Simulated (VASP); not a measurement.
# CuF (Fmmm) in VASP: notebook

Runs on CuF. Level: PBE. Tasks: relaxation of cell and atoms, single point.

Program: VASP 6.6.1. These are calculated values, not measurements. Logs are shortened: lines on timing, memory, paths and dates and some standing lists are left out, and cuts for length are marked.

## (1) The cell of the first run

Symmetry: Fmmm, No. 69, orthorhombic system. Conventional cell: a = 4.122 Å, b = 4.384 Å, c = 4.679 Å, α = 90.00°, β = 90.00°, γ = 90.00°. Cu (site symmetry mmm) has 6 F at 2.06 to 2.34 Å within 2.7 Å. F (site symmetry mmm) has 6 Cu at 2.06 to 2.34 Å within 2.7 Å.

## (2) Relaxation of cell and atoms, PBE

The input, INCAR:

```
SYSTEM = CuF
ALGO = Normal
EDIFF = 1E-7
EDIFFG = -0.04
ENCUT = 600
GGA = PE
IBRION = 2
ISIF = 3
ISMEAR = 0
LASPH = .TRUE.
LCHARG = .FALSE.
LREAL = .FALSE.
LWAVE = .FALSE.
NELM = 80
NSW = 90
PREC = Accurate
SIGMA = 0.1
```

The input, KPOINTS:

```
k-points
0
G
  6 6 6
  0 0 0
```

The input, POSCAR:

```
CuF
1.0
    0.0000000000      2.1918745230      2.3393651451
    2.0607717478      0.0000000000      2.3393651451
    2.0607717478      2.1918745230      0.0000000000
Cu F
1 1
Direct
    0.0000000000      0.0000000000      0.0000000000
    0.5000000000      0.5000000000      0.5000000000
```

Potentials or basis: VASP PAW PBE potentials, release 64 (Cu, F).

Launch:

```bash
$ cat potpaw_PBE.64/Cu/POTCAR potpaw_PBE.64/F/POTCAR > POTCAR
$ mpirun -np 1 vasp_std > vasp.out
```

OUTCAR:

```text
SYSTEM = CuF
   EDIFF = 1E-7
   EDIFFG = -0.04
   ENCUT = 600
   GGA = PE
   IBRION = 2
   ISIF = 3
   ISMEAR = 0
   LASPH = .TRUE.
   LREAL = .FALSE.
   NELM = 80
   NSW = 90
   PREC = Accurate

 ion  position               nearest neighbor table
   1  0.000  0.000  0.000-   2 2.06   2 2.06   2 2.19   2 2.19   2 2.34   2 2.34
   2  0.500  0.500  0.500-   1 2.06   1 2.06   1 2.19   1 2.19   1 2.34   1 2.34

  LATTYP: Found a face centered orthorhombic cell.
 ALAT       =     4.1215434956
 B/A-ratio  =     1.0636182903
 C/A-ratio  =     1.1351888668

  Lattice vectors:

 A1 = (   0.0000000000,   2.1918745230,   2.3393651451)
 A2 = (   2.0607717478,   0.0000000000,   2.3393651451)
 A3 = (   2.0607717478,   2.1918745230,   0.0000000000)

Analysis of symmetry for initial positions (statically):
=====================================================================
 Subroutine PRICEL returns:
 Original cell was already a primitive cell.

 Routine SETGRP: Setting up the symmetry group for a
 face centered orthorhombic supercell.

 Subroutine GETGRP returns: Found  8 space group operations
 (whereof  8 operations were pure point group operations)
 out of a pool of  8 trial point group operations.

The static configuration has the point symmetry D_2h.

Analysis of symmetry for dynamics (positions and initial velocities):
=====================================================================
 Subroutine PRICEL returns:
 Original cell was already a primitive cell.

 Routine SETGRP: Setting up the symmetry group for a
 face centered orthorhombic supercell.

 Subroutine GETGRP returns: Found  8 space group operations
 (whereof  8 operations were pure point group operations)
 out of a pool of  8 trial point group operations.

The dynamic configuration has the point symmetry D_2h.

 Subroutine INISYM returns: Found  8 space group operations
 (whereof  8 operations are pure point group operations),
 and found     1 'primitive' translations

----------------------------------------------------------------------------------------

                                     Primitive cell

  volume of cell :      21.1336

  direct lattice vectors                    reciprocal lattice vectors
     0.000000000  2.191874523  2.339365145    -0.242627550  0.228115248  0.213733201
     2.060771748  0.000000000  2.339365145     0.242627550 -0.228115248  0.213733201
     2.060771748  2.191874523  0.000000000     0.242627550  0.228115248 -0.213733201

  length of vectors
     3.205767179  3.117596747  3.008503635     0.395710216  0.395710216  0.395710216

  position of ions in fractional coordinates (direct lattice)
     0.000000000  0.000000000  0.000000000
     0.500000000  0.500000000  0.500000000

  ion indices of the primitive-cell ions
   primitive index   ion index
                 1           1
                 2           2

----------------------------------------------------------------------------------------

 KPOINTS: k-points

Automatic generation of k-mesh.
 Grid dimensions read from file:
 generate k-points for:    6    6    6

 Generating k-lattice:

  Cartesian coordinates                     Fractional coordinates (reciprocal lattice)
    -0.040437925  0.038019208  0.035622200     0.166666667  0.000000000 -0.000000000
     0.040437925 -0.038019208  0.035622200     0.000000000  0.166666667  0.000000000
     0.040437925  0.038019208 -0.035622200    -0.000000000  0.000000000  0.166666667

  Length of vectors
     0.065951703  0.065951703  0.065951703

  Shift w.r.t. Gamma in fractional coordinates (k-lattice)
     0.000000000  0.000000000  0.000000000

 Subroutine IBZKPT returns following result:
 ===========================================

 Found     46 irreducible k-points:

 Following reciprocal coordinates:
            Coordinates               Weight
  0.000000  0.000000  0.000000      1.000000
  0.166667 -0.000000  0.000000      8.000000
  0.333333 -0.000000  0.000000      8.000000
  0.500000 -0.000000 -0.000000      4.000000
  0.166667  0.166667  0.000000      2.000000
  0.333333  0.166667  0.000000      8.000000
[... 16 lines left out ...]
 -0.166667  0.166667  0.166667      8.000000
  0.500000  0.333333  0.166667      4.000000
 [... further k-points ...]
   k-points           NKPTS =     46   k-points in BZ     NKDIM =     46   number of bands    NBANDS=     13
   number of dos      NEDOS =    301   number of ions     NIONS =      2
   total plane-waves  NPLWV =  18816
   dimension x,y,z NGX =    28 NGY =   28 NGZ =   24
   dimension x,y,z NGXF=    56 NGYF=   56 NGZF=   48
   ions per type =               1   1
   NGX,Y,Z   is equivalent  to a cutoff of  14.52, 14.93, 13.26 a.u.
   NGXF,Y,Z  is equivalent  to a cutoff of  29.04, 29.86, 26.52 a.u.
 SYSTEM =  CuF
   PREC   = accura    normal or accurate (medium, high low for compatibility)
   ISTART =      0    job   : 0-new  1-cont  2-samecut
   ICHARG =      2    charge: 1-file 2-atom 10-const
   ISPIN  =      1    spin polarized calculation?
   LNONCOLLINEAR =      F non collinear calculations
   LSORBIT =      F    spin-orbit coupling
   LASPH  =      T    aspherical Exc in radial PAW
   ENCUT  =  600.0 eV  44.10 Ry    6.64 a.u.   6.40  6.23  6.01*2*pi/ulx,y,z
   NELM   =     80;   NELMIN=  2; NELMDL= -5     # of ELM steps
   EDIFF  = 0.1E-06   stopping-criterion for ELM
   LREAL  =      F    real-space projection
   EDIFFG = -.4E-01   stopping-criterion for IOM
   NSW    =     90    number of steps for IOM
   IBRION =      2    ionic relax: 0-MD 1-quasi-New 2-CG
   NFREE  =      1    steps in history (QN), initial steepest desc. (CG)
   ISIF   =      3    stress and relaxation
   ISYM   =      2    0-nonsym 1-usesym 2-fastsym
   POTIM  = 0.5000    time-step for ionic-motion
   TEBEG  =    0.0;   TEEND  =   0.0 temperature during run
   PSTRESS=    0.0 pullay stress
   NELECT =      18.0000    total number of electrons
   NUPDOWN=      -1.0000    fix difference up-down
   EMIN   =  10.00;   EMAX   =-10.00  energy-range for DOS
   EFERMI =   0.00;   METHOD = LEGACY
   ISMEAR =     0;   SIGMA  =   0.10  broadening in eV -4-tet -1-fermi 0-gaus
   EFERMI_NEDOS =   21; number of points for ismear=-14 and -15
   IALGO  =     38    algorithm
   IMIX   =      4    mixing-type and parameters
     AMIX     =   0.40;   BMIX     =  1.00
     AMIX_MAG =   1.60;   BMIX_MAG =  1.00
  volume/ion in A,a.u.               =      10.57        71.31
  Fermi-wavevector in a.u.,A,eV,Ry     =   1.551819  2.932513 32.764775  2.408143
  Thomas-Fermi vector in A             =   2.656284
   LORBIT       =      0    0 simple, 1 ext, 2 COOP (PROOUT), +10 PAW based schemes
   GGA     = PE    functional components
   LHFCALC =     F    Hartree Fock is set to
   AEXX    =    0.0000 exact exchange contribution
   IVDW    =     0    specifies the selected vdW correction
   LEPSILON=     F    determine dielectric tensor
   LRPA    =     F    only Hartree local field effects (RPA)
 conjugate gradient relaxation of ions
 non-spin polarized calculation
 Gauss-broadening in eV      SIGMA  =   0.10
  energy-cutoff  :      600.00
  volume of cell :       21.13
 maximum number of plane-waves:       728
 NGX is ok and might be reduce to    28
   NGX = 13   NGY = 13   NGZ = 11

--------------------------------------- Ionic step        1  -------------------------------------------

 number of electron      17.9999994 magnetization

 Free energy of the ion-electron system (eV)
  ---------------------------------------------------
  ext. energy  EPLUGINS =         0.00000000
  ---------------------------------------------------
  free energy    TOTEN  =        -6.99307101 eV

  energy without entropy =       -6.99117329  energy(sigma->0) =       -6.99212215

 E-fermi :   5.6045     XC(G=0): -11.5964

 val. band max:        5.4471353104   @ k =  -0.3333   0.0000   0.1667
 cond. band min:       5.6841873021   @ k =  -0.3333   0.1667  -0.0000
 fundamental gap:      0.2370519917
 Fermi energy:         5.6045442323

 k-point     1 :       0.0000    0.0000    0.0000
  band No.  band energies     occupation
      1     -19.8527      2.00000
      2      -0.5644      2.00000
      3      -0.2880      2.00000
      4      -0.1129      2.00000
      5       3.4080      2.00000
      6       3.8261      2.00000
      7       4.0604      2.00000
      8       4.2216      2.00000
      9       4.3189      2.00000
     10       4.6119      2.00000
     11      22.5818      0.00000
     12      22.8332      0.00000
[... 470 lines left out ...]
  FREE ENERGIE OF THE ION-ELECTRON SYSTEM (eV)
  ---------------------------------------------------
  free  energy   TOTEN  =        -7.1389339766 eV

  energy  without entropy=       -7.1350762639  energy(sigma->0) =       -7.13700512

[... ionic steps 4 to 22 ...]

--------------------------------------- Ionic step       23  -------------------------------------------

 number of electron      17.9999991 magnetization

------------------------ aborting loop because EDIFF is reached ----------------------------------------

  FORCE on cell =-STRESS in cart. coord.  units (eV):
  Direction    XX          YY          ZZ          XY          YZ          ZX
  --------------------------------------------------------------------------------------
  -------------------------------------------------------------------------------------
  Total        0.2172712     -0.0992736     -0.1045846      0.0000000      0.0000000      0.0000000
  in kB       12.5261098     -5.7233161     -6.0295062      0.0000000      0.0000000      0.0000000
  external PRESSURE =       0.2577625 kB  Pullay stress =       0.0000000 kB
[... 450 lines left out ...]
  energy  without entropy=       -7.2268647435  energy(sigma->0) =       -7.22722954

--------------------------------------- Ionic step       25  -------------------------------------------

 number of electron      17.9999988 magnetization

 Free energy of the ion-electron system (eV)
  ---------------------------------------------------
  ext. energy  EPLUGINS =         0.00000000
  ---------------------------------------------------
  free energy    TOTEN  =        -7.22839499 eV

  energy without entropy =       -7.22747199  energy(sigma->0) =       -7.22793349

 E-fermi :   2.8327     XC(G=0): -10.0445

 val. band max:        2.8105379261   @ k =   0.0000   0.0000   0.0000
 cond. band min:       3.1080040486   @ k =   0.1667   0.1667   0.0000
 fundamental gap:      0.2974661225
 Fermi energy:         2.8326600719

 k-point     1 :       0.0000    0.0000    0.0000
  band No.  band energies     occupation
      1     -21.4970      2.00000
      2      -3.2173      2.00000
      3      -2.0007      2.00000
      4      -1.9863      2.00000
      5       0.5988      2.00000
      6       1.4476      2.00000
      7       1.4872      2.00000
      8       1.6147      2.00000
      9       1.9124      2.00000
     10       2.8105      1.24561
     11      16.7580      0.00000
     12      17.1887      0.00000
[... 398 lines left out ...]
  FREE ENERGIE OF THE ION-ELECTRON SYSTEM (eV)
  ---------------------------------------------------
  free  energy   TOTEN  =        -7.2283949898 eV

  energy  without entropy=       -7.2274719914  energy(sigma->0) =       -7.22793349

 reached required accuracy - stopping structural energy minimisation
```

It took 3.2 min on 1 thread of Intel Xeon Platinum 8488C (Sapphire Rapids), shared host; peak memory 0.17 GiB.

What came out:

- Free energy: -7.2284 eV
- Relaxed volume: 13.72 Å³/atom
- Relaxed cell: a = 3.779 Å, b = 3.318 Å, c = 3.265 Å, α = 70.07°, β = 55.62°, γ = 54.31°
- Space group after relaxing (to 0.05 Å): Fmmm (No. 69)
- Energy gained by relaxing: 117.7 meV/atom
- Ionic steps: 25
- Pressure after relaxing: -0.1 GPa

Step by step:
```
step  energy change (eV)  largest force (eV/Å)  pressure (GPa)  volume (Å³)
   1              0.0000                0.0000           16.65        21.13
   2             -0.1445                0.0000           -1.09        24.67
   3             -0.1459                0.0000            0.21        24.29
   4             -0.1459                0.0000           -0.02        24.35
   5             -0.1481                0.0000           -0.04        24.41
   6             -0.1540                0.0000            0.03        24.58
   7             -0.1611                0.0000            0.65        24.88
   8             -0.1614                0.0000            1.09        24.99
   9             -0.1634                0.0000            0.27        25.38
  10             -0.1641                0.0000           -0.73        25.88
  11             -0.1664                0.0000           -0.85        26.06
  12             -0.1784                0.0000           -1.12        26.59
  13             -0.1999                0.0000           -0.70        27.60
  14             -0.2001                0.0000           -0.23        27.97
  15             -0.2009                0.0000           -0.51        27.77
  16             -0.2037                0.0000           -0.32        27.93
  17             -0.2048                0.0000           -0.07        28.10
  18             -0.2089                0.0000           -0.21        28.12
  19             -0.2191                0.0000           -0.61        28.19
  20             -0.2298                0.0000           -1.31        28.29
  21             -0.2307                0.0000           -1.52        28.32
  22             -0.2333                0.0000           -0.32        27.90
  23             -0.2334                0.0000            0.03        27.79
  24             -0.2345                0.0000           -0.03        27.66
  25             -0.2353                0.0000           -0.09        27.43
```

Final structure:
```yaml
crystal:
  lattice:
    - [0.00000, 2.63948, 2.70453]
    - [1.92135, 0.00000, 2.70453]
    - [1.92135, 2.63948, 0.00000]
  atoms:
    - { symbol: Cu, position: [0.00000, 0.00000, 0.00000] }
    - { symbol: F, position: [0.50000, 0.50000, 0.50000] }
```

Levels at points of the mesh, in eV from the Fermi level:
| k point | band 5 | band 6 | band 7 | band 8 | band 9 | band 10 | band 11 | band 12 | band 13 |
| --- | --- | --- | --- | --- | --- | --- | --- | --- | --- |
| (0.00, 0.00, 0.00) | -2.23 | -1.39 | -1.35 | -1.22 | -0.92 | -0.02 | 13.93 | 14.36 | 16.95 |
| (0.50, 0.00, 0.00) | -1.00 | -0.78 | -0.59 | -0.55 | -0.07 | 3.85 | 5.40 | 9.18 | 14.81 |
| (0.50, 0.50, 0.00) | -1.58 | -1.19 | -0.88 | -0.84 | -0.74 | 3.45 | 4.76 | 12.10 | 12.78 |
| (0.50, 0.00, 0.50) | -1.57 | -1.19 | -0.90 | -0.80 | -0.72 | 3.59 | 5.01 | 11.79 | 12.60 |
| (0.00, 0.50, 0.50) | -1.60 | -0.89 | -0.84 | -0.80 | -0.75 | 5.21 | 8.71 | 8.86 | 8.99 |

Caveat: the k points lie up to 0.39 Å⁻¹ apart in the final cell; the volume moved by over 15 % at a fixed basis, so the end points are rough; semilocal functionals often make such compounds metallic where correlation or magnetic order opens a gap, which also shifts bond lengths.

## (3) Single point, PBE, collinear spin, ferromagnetic start

The input, INCAR:

```
  PREC = Accurate
  ENCUT = 520
  EDIFF = 1E-6
  ISMEAR = 0
  SIGMA = 0.1
  LREAL = False
  LASPH = True
  NELM = 150
  ALGO = Normal
  ISIF = 2
  LWAVE = False
  LCHARG = True
  ISPIN = 2
  MAGMOM = 1 0
  LORBIT = 11
  LMAXMIX = 4
  GGA = PE
  LELF = True
  LVHAR = True
  NBANDS = 20
```

The input, KPOINTS:

```
regular mesh
0
Gamma
  8 8 8
```

POSCAR is that of step 2.

Potentials or basis: VASP PAW PBE potentials, release 64 (Cu, F).

Launch:

```bash
$ cat potpaw_PBE.64/Cu/POTCAR potpaw_PBE.64/F/POTCAR > POTCAR
$ mpirun -np 1 vasp_std > vasp.out
```

Wall time 41 s (1 thread of Intel Xeon Platinum 8488C (Sapphire Rapids), shared host); peak memory 0.19 GiB.

The run converged. Its results:

```yaml
Free_energy: -6.9858 eV
Pressure: 16.6 GPa
Band_gap_on_the_k_mesh: zero (filled and empty bands overlap)
Net_moment: 0.00 μB per cell
Valence_electrons_inside_the_program's_atomic_spheres: Cu 9.84; F 6.06
```

Stress tensor (GPa, compression positive):
```
18.02  0.00  0.00
 0.00 17.79  0.00
 0.00  0.00 14.11
```

Levels at points of the mesh, in eV from the Fermi level:
Spin up:
```
           k point  band 7  band 8  band 9  band 10  band 11  band 12
(0.00, 0.00, 0.00)   -1.60   -1.43   -1.32    -1.04    16.88    17.13
(0.50, 0.00, 0.00)   -1.00   -0.43    0.08     3.50     5.70    11.55
(0.50, 0.50, 0.00)   -1.01   -0.87   -0.83     3.97     5.80    12.10
(0.50, 0.00, 0.50)   -0.94   -0.93   -0.75     4.28     6.71    11.38
(0.00, 0.50, 0.50)   -0.94   -0.91   -0.78     4.58     7.65    10.57
```
Spin down:
```
           k point  band 7  band 8  band 9  band 10  band 11  band 12
(0.00, 0.00, 0.00)   -1.60   -1.43   -1.32    -1.04    16.88    17.13
(0.50, 0.00, 0.00)   -1.00   -0.43    0.08     3.50     5.70    11.55
(0.50, 0.50, 0.00)   -1.01   -0.87   -0.83     3.97     5.80    12.10
(0.50, 0.00, 0.50)   -0.94   -0.93   -0.75     4.28     6.71    11.38
(0.00, 0.50, 0.50)   -0.94   -0.91   -0.78     4.58     7.65    10.57
```

Caveat: semilocal functionals often make such compounds metallic where correlation or magnetic order opens a gap, which also shifts bond lengths. With open d or f shells a metallic result of PBE can be an artefact of self-interaction; +U or a hybrid may open a gap.
